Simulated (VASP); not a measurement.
# SnBr3 (P6/mmm) in VASP: a series of runs

SnBr3 is run at these levels: PBE; tasks: single point.

All numbers are computed with VASP 6.6.1; they aren't measurements. Logs are shortened: lines on timing, memory, paths and dates and some standing lists are left out, and cuts for length are marked.

**1. The cell of the first run**

It takes space group P6/mmm (No. 191, hexagonal). Conventional cell: a = 6.273 Å, b = 6.273 Å, c = 4.730 Å, α = 90.00°, β = 90.00°, γ = 120.00°. Within 4.1 Å of Sn (site symmetry 6/mmm) lie 6 Br at 3.14 Å. Within 4.1 Å of Br (site symmetry mmm) lie 2 Sn at 3.14 Å and 4 Br at 3.14 Å.

The cell was generated, and may not be a known phase.

**2. Single point, PBE**

Input file INCAR:

```
SYSTEM = SnBr3
  PREC = Accurate
  ENCUT = 500
  EDIFF = 1E-6
  ISMEAR = 0
  SIGMA = 0.2
  LREAL = .FALSE.
  LASPH = .TRUE.
  NELM = 120
  ALGO = Normal
  ISIF = 2
  LWAVE = .FALSE.
  LCHARG = .TRUE.
  GGA = PE
  LELF = .TRUE.
  LVHAR = .TRUE.
  NBANDS = 26
  GGA_COMPAT = .FALSE.
```

Input file KPOINTS:

```
regular mesh
0
G
  4 4 4
  0 0 0
```

Input file POSCAR:

```
SnBr3
1.0
    6.2725214254     -0.0000000030      0.0000000000
   -3.1362607101      5.4321629017      0.0000000000
    0.0000000000      0.0000000000      4.7298211081
Sn Br
1 3
Direct
    0.0000000000      0.0000000000      0.0000000000
    0.5000000000      0.0000000000      0.0000000000
    0.0000000000      0.5000000000      0.0000000000
    0.5000000000      0.5000000000      0.0000000000
```

Potentials or basis: VASP PAW PBE potentials, release 64 (Sn_d, Br).

Run with:

```console
$ cat potpaw_PBE.64/Sn_d/POTCAR potpaw_PBE.64/Br/POTCAR > POTCAR
$ mpirun -np 1 vasp_std > vasp.out
```

OUTCAR:

```text
SYSTEM = SnBr3
   PREC = Accurate
   ENCUT = 500
   EDIFF = 1E-6
   ISMEAR = 0
   LREAL = .FALSE.
   LASPH = .TRUE.
   NELM = 120
   ISIF = 2
   GGA = PE

 ion  position               nearest neighbor table
   1  0.000  0.000  0.000-   2 3.14   2 3.14   3 3.14   3 3.14   4 3.14   4 3.14
   2  0.500  0.000  0.000-   1 3.14   1 3.14
   3  0.000  0.500  0.000-   1 3.14   1 3.14
   4  0.500  0.500  0.000-   1 3.14   1 3.14

  LATTYP: Found a hexagonal cell.
 ALAT       =     6.2725214254
 C/A-ratio  =     0.7540541972

  Lattice vectors:

 A1 = (   6.2725214254,  -0.0000000030,   0.0000000000)
 A2 = (  -3.1362607101,   5.4321629017,   0.0000000000)
 A3 = (   0.0000000000,   0.0000000000,   4.7298211081)

Analysis of symmetry for initial positions (statically):
=====================================================================
 Subroutine PRICEL returns:
 Original cell was already a primitive cell.

 Routine SETGRP: Setting up the symmetry group for a
 hexagonal supercell.

 Subroutine GETGRP returns: Found 24 space group operations
 (whereof 24 operations were pure point group operations)
 out of a pool of 24 trial point group operations.

The static configuration has the point symmetry D_6h.

Analysis of symmetry for dynamics (positions and initial velocities):
=====================================================================
 Subroutine PRICEL returns:
 Original cell was already a primitive cell.

 Routine SETGRP: Setting up the symmetry group for a
 hexagonal supercell.

 Subroutine GETGRP returns: Found 24 space group operations
 (whereof 24 operations were pure point group operations)
 out of a pool of 24 trial point group operations.

The dynamic configuration has the point symmetry D_6h.

 Subroutine INISYM returns: Found 24 space group operations
 (whereof 24 operations are pure point group operations),
 and found     1 'primitive' translations

----------------------------------------------------------------------------------------

                                     Primitive cell

  volume of cell :     161.1609

  direct lattice vectors                    reciprocal lattice vectors
     6.272521425 -0.000000003  0.000000000     0.159425522  0.092044368  0.000000000
    -3.136260710  5.432162902  0.000000000     0.000000000  0.184088736  0.000000000
     0.000000000  0.000000000  4.729821108     0.000000000  0.000000000  0.211424487

  length of vectors
     6.272521425  6.272521425  4.729821108     0.184088736  0.184088736  0.211424487

  position of ions in fractional coordinates (direct lattice)
     0.000000000  0.000000000  0.000000000
     0.500000000  0.000000000  0.000000000
     0.000000000  0.500000000  0.000000000
     0.500000000  0.500000000  0.000000000

  ion indices of the primitive-cell ions
   primitive index   ion index
                 1           1
                 2           2
                 3           3
                 4           4

----------------------------------------------------------------------------------------

 KPOINTS: regular mesh

Automatic generation of k-mesh.
 Grid dimensions read from file:
 generate k-points for:    4    4    4

 Generating k-lattice:

  Cartesian coordinates                     Fractional coordinates (reciprocal lattice)
     0.039856380  0.023011092  0.000000000     0.250000000  0.000000000  0.000000000
     0.000000000  0.046022184  0.000000000     0.000000000  0.250000000  0.000000000
     0.000000000  0.000000000  0.052856122     0.000000000  0.000000000  0.250000000

  Length of vectors
     0.046022184  0.046022184  0.052856122

  Shift w.r.t. Gamma in fractional coordinates (k-lattice)
     0.000000000  0.000000000  0.000000000

 Subroutine IBZKPT returns following result:
 ===========================================

 Found     12 irreducible k-points:

 Following reciprocal coordinates:
            Coordinates               Weight
  0.000000  0.000000  0.000000      1.000000
  0.250000 -0.000000  0.000000      6.000000
  0.500000 -0.000000  0.000000      3.000000
  0.250000  0.250000  0.000000      6.000000
  0.000000  0.000000  0.250000      2.000000
  0.250000 -0.000000  0.250000     12.000000
  0.500000 -0.000000  0.250000      6.000000
  0.250000  0.250000  0.250000     12.000000
  0.000000  0.000000  0.500000      1.000000
  0.250000 -0.000000  0.500000      6.000000
  0.500000 -0.000000  0.500000      3.000000
  0.250000  0.250000  0.500000      6.000000
   k-points           NKPTS =     12   k-points in BZ     NKDIM =     12   number of bands    NBANDS=     26
   number of dos      NEDOS =    301   number of ions     NIONS =      4
   total plane-waves  NPLWV =  82944
   dimension x,y,z NGX =    48 NGY =   48 NGZ =   36
   dimension x,y,z NGXF=    96 NGYF=   96 NGZF=   72
   ions per type =               1   3
   NGX,Y,Z   is equivalent  to a cutoff of  12.72, 12.72, 12.65 a.u.
   NGXF,Y,Z  is equivalent  to a cutoff of  25.44, 25.44, 25.31 a.u.
 SYSTEM =  SnBr3
   PREC   = accura    normal or accurate (medium, high low for compatibility)
   ISTART =      0    job   : 0-new  1-cont  2-samecut
   ICHARG =      2    charge: 1-file 2-atom 10-const
   ISPIN  =      1    spin polarized calculation?
   LNONCOLLINEAR =      F non collinear calculations
   LSORBIT =      F    spin-orbit coupling
   LASPH  =      T    aspherical Exc in radial PAW
   ENCUT  =  500.0 eV  36.75 Ry    6.06 a.u.  11.44 11.44  8.62*2*pi/ulx,y,z
   NELM   =    120;   NELMIN=  2; NELMDL= -5     # of ELM steps
   EDIFF  = 0.1E-05   stopping-criterion for ELM
   LREAL  =      F    real-space projection
   EDIFFG = 0.1E-04   stopping-criterion for IOM
   NSW    =      0    number of steps for IOM
   IBRION =     -1    ionic relax: 0-MD 1-quasi-New 2-CG
   NFREE  =      0    steps in history (QN), initial steepest desc. (CG)
   ISIF   =      2    stress and relaxation
   ISYM   =      2    0-nonsym 1-usesym 2-fastsym
   POTIM  = 0.5000    time-step for ionic-motion
   TEBEG  =    0.0;   TEEND  =   0.0 temperature during run
   PSTRESS=    0.0 pullay stress
   NELECT =      35.0000    total number of electrons
   NUPDOWN=      -1.0000    fix difference up-down
   EMIN   =  10.00;   EMAX   =-10.00  energy-range for DOS
   EFERMI =   0.00;   METHOD = LEGACY
   ISMEAR =     0;   SIGMA  =   0.20  broadening in eV -4-tet -1-fermi 0-gaus
   EFERMI_NEDOS =   21; number of points for ismear=-14 and -15
   IALGO  =     38    algorithm
   IMIX   =      4    mixing-type and parameters
     AMIX     =   0.40;   BMIX     =  1.00
     AMIX_MAG =   1.60;   BMIX_MAG =  1.00
  volume/ion in A,a.u.               =      40.29       271.89
  Fermi-wavevector in a.u.,A,eV,Ry     =   0.984036  1.859558 13.174885  0.968327
  Thomas-Fermi vector in A             =   2.115239
   LORBIT       =      0    0 simple, 1 ext, 2 COOP (PROOUT), +10 PAW based schemes
   GGA     = PE    functional components
   LHFCALC =     F    Hartree Fock is set to
   AEXX    =    0.0000 exact exchange contribution
   IVDW    =     0    specifies the selected vdW correction
   LEPSILON=     F    determine dielectric tensor
   LRPA    =     F    only Hartree local field effects (RPA)
 non-spin polarized calculation
 Gauss-broadening in eV      SIGMA  =   0.20
  energy-cutoff  :      500.00
  volume of cell :      161.16
 maximum number of plane-waves:      4133
 NGX is ok and might be reduce to    48

 number of electron      35.0000011 magnetization

 Free energy of the ion-electron system (eV)
  ---------------------------------------------------
  ext. energy  EPLUGINS =         0.00000000
  ---------------------------------------------------
  free energy    TOTEN  =        -8.87666941 eV

  energy without entropy =       -8.81499837  energy(sigma->0) =       -8.84583389

 E-fermi :   0.7893     XC(G=0):  -7.2823

 val. band max:        0.7532693285   @ k =   0.2500   0.2500   0.5000
 cond. band min:       0.9053017140   @ k =   0.2500  -0.0000   0.5000
 fundamental gap:      0.1520323855
 Fermi energy:         0.7892995073

 k-point     1 :       0.0000    0.0000    0.0000
  band No.  band energies     occupation
      1     -21.5847      2.00000
      2     -21.5548      2.00000
      3     -21.5548      2.00000
      4     -21.4904      2.00000
      5     -21.4904      2.00000
      6     -14.4193      2.00000
[... 18 lines left out ...]
     25       8.3700      0.00000
     26       8.3701      0.00000

 k-point     2 :       0.2500   -0.0000    0.0000
  band No.  band energies     occupation
      1     -21.5843      2.00000
      2     -21.5548      2.00000
      3     -21.5548      2.00000
      4     -21.4902      2.00000
      5     -21.4896      2.00000
      6     -14.2765      2.00000
[... 18 lines left out ...]
     25       8.7702      0.00000
     26       8.8117      0.00000

 k-point     3 :       0.5000   -0.0000    0.0000
  band No.  band energies     occupation
      1     -21.5839      2.00000
      2     -21.5548      2.00000
      3     -21.5548      2.00000
      4     -21.4900      2.00000
      5     -21.4889      2.00000
      6     -14.0228      2.00000
[... 18 lines left out ...]
     25       8.6123      0.00000
     26       9.4067      0.00000

 k-point     4 :       0.2500    0.2500    0.0000
  band No.  band energies     occupation
      1     -21.5839      2.00000
      2     -21.5548      2.00000
      3     -21.5548      2.00000
      4     -21.4897      2.00000
      5     -21.4892      2.00000
      6     -14.0322      2.00000
[... 18 lines left out ...]
     25       9.3856      0.00000
     26       9.8945      0.00000

 k-point     5 :       0.0000    0.0000    0.2500
  band No.  band energies     occupation
      1     -21.5832      2.00000
      2     -21.5551      2.00000
      3     -21.5551      2.00000
      4     -21.4903      2.00000
      5     -21.4903      2.00000
      6     -14.4066      2.00000
[... 18 lines left out ...]
     25       7.7479      0.00000
     26       8.4158      0.00000

 k-point     6 :       0.2500   -0.0000    0.2500
  band No.  band energies     occupation
      1     -21.5828      2.00000
      2     -21.5551      2.00000
      3     -21.5551      2.00000
      4     -21.4902      2.00000
      5     -21.4896      2.00000
      6     -14.2644      2.00000
[... 18 lines left out ...]
     25       7.9478      0.00000
     26       9.0775      0.00000

 k-point     7 :       0.5000   -0.0000    0.2500
  band No.  band energies     occupation
      1     -21.5824      2.00000
      2     -21.5551      2.00000
      3     -21.5551      2.00000
      4     -21.4900      2.00000
      5     -21.4889      2.00000
      6     -14.0118      2.00000
[... 18 lines left out ...]
     25       8.6387      0.00000
     26       9.9676      0.00000

 k-point     8 :       0.2500    0.2500    0.2500
  band No.  band energies     occupation
      1     -21.5824      2.00000
      2     -21.5551      2.00000
      3     -21.5551      2.00000
      4     -21.4897      2.00000
      5     -21.4891      2.00000
      6     -14.0210      2.00000
[... 18 lines left out ...]
     25       8.2052      0.00000
     26       9.6903      0.00000

 k-point     9 :       0.0000    0.0000    0.5000
  band No.  band energies     occupation
      1     -21.5817      2.00000
      2     -21.5554      2.00000
      3     -21.5554      2.00000
      4     -21.4903      2.00000
      5     -21.4903      2.00000
      6     -14.3938      2.00000
[... 18 lines left out ...]
     25       8.6691      0.00000
     26       8.6692      0.00000

 k-point    10 :       0.2500   -0.0000    0.5000
  band No.  band energies     occupation
      1     -21.5813      2.00000
      2     -21.5554      2.00000
      3     -21.5554      2.00000
      4     -21.4901      2.00000
      5     -21.4896      2.00000
      6     -14.2521      2.00000
[... 18 lines left out ...]
     25       9.0609      0.00000
     26       9.2700      0.00000

 k-point    11 :       0.5000   -0.0000    0.5000
  band No.  band energies     occupation
      1     -21.5809      2.00000
      2     -21.5555      2.00000
      3     -21.5554      2.00000
      4     -21.4899      2.00000
      5     -21.4888      2.00000
      6     -14.0008      2.00000
[... 18 lines left out ...]
     25       9.5691      0.00000
     26       9.8805      0.00000

 k-point    12 :       0.2500    0.2500    0.5000
  band No.  band energies     occupation
      1     -21.5809      2.00000
      2     -21.5555      2.00000
      3     -21.5554      2.00000
      4     -21.4897      2.00000
      5     -21.4891      2.00000
      6     -14.0097      2.00000
[... 18 lines left out ...]
     25       9.1087      0.00000
     26       9.5667      0.00000

------------------------ aborting loop because EDIFF is reached ----------------------------------------

  FORCE on cell =-STRESS in cart. coord.  units (eV):
  Direction    XX          YY          ZZ          XY          YZ          ZX
  --------------------------------------------------------------------------------------
  -------------------------------------------------------------------------------------
  Total        0.2900555      0.2900555     -0.2489278      0.0000000      0.0000000     -0.0000000
  in kB        2.8835805      2.8835805     -2.4747098      0.0000000      0.0000000     -0.0000000
  external PRESSURE =       1.0974838 kB  Pullay stress =       0.0000000 kB

 VOLUME and BASIS-vectors are now :
 -----------------------------------------------------------------------------
  energy-cutoff  :      500.00
  volume of cell :      161.16
      direct lattice vectors                 reciprocal lattice vectors
     6.272521425 -0.000000003  0.000000000     0.159425522  0.092044368  0.000000000
    -3.136260710  5.432162902  0.000000000     0.000000000  0.184088736  0.000000000
     0.000000000  0.000000000  4.729821108     0.000000000  0.000000000  0.211424487

 POSITION                                       TOTAL-FORCE (eV/Angst)
 -----------------------------------------------------------------------------------
      0.00000      0.00000      0.00000        -0.000000      0.000000      0.000000
      3.13626     -0.00000      0.00000        -0.000000      0.000000      0.000000
     -1.56813      2.71608      0.00000        -0.000000      0.000000      0.000000
      1.56813      2.71608      0.00000         0.000000      0.000000      0.000000
 -----------------------------------------------------------------------------------
    total drift:                               -0.000000      0.000000      0.000000

  FREE ENERGIE OF THE ION-ELECTRON SYSTEM (eV)
  ---------------------------------------------------
  free  energy   TOTEN  =        -8.8766694095 eV

  energy  without entropy=       -8.8149983706  energy(sigma->0) =       -8.84583389
```

Run time: 44 s. Hardware: 1 thread of Intel Xeon (Emerald Rapids), shared host; peak memory 0.28 GiB.

What came out:

```
Free energy            : -8.8767 eV
Pressure               : 0.1 GPa
Band gap on the k mesh : zero (an odd number of electrons rules out a gap without spin polarisation)
```

Caveat: spin-orbit coupling is left out, which moves the levels of the heavy elements; an odd number of electrons without spin polarisation forces a metal; a magnetic or distorted state may lie lower.

[end of part 1 of 2]

The gap in the log of VASP goes by the Fermi energy; the results here count the filled bands.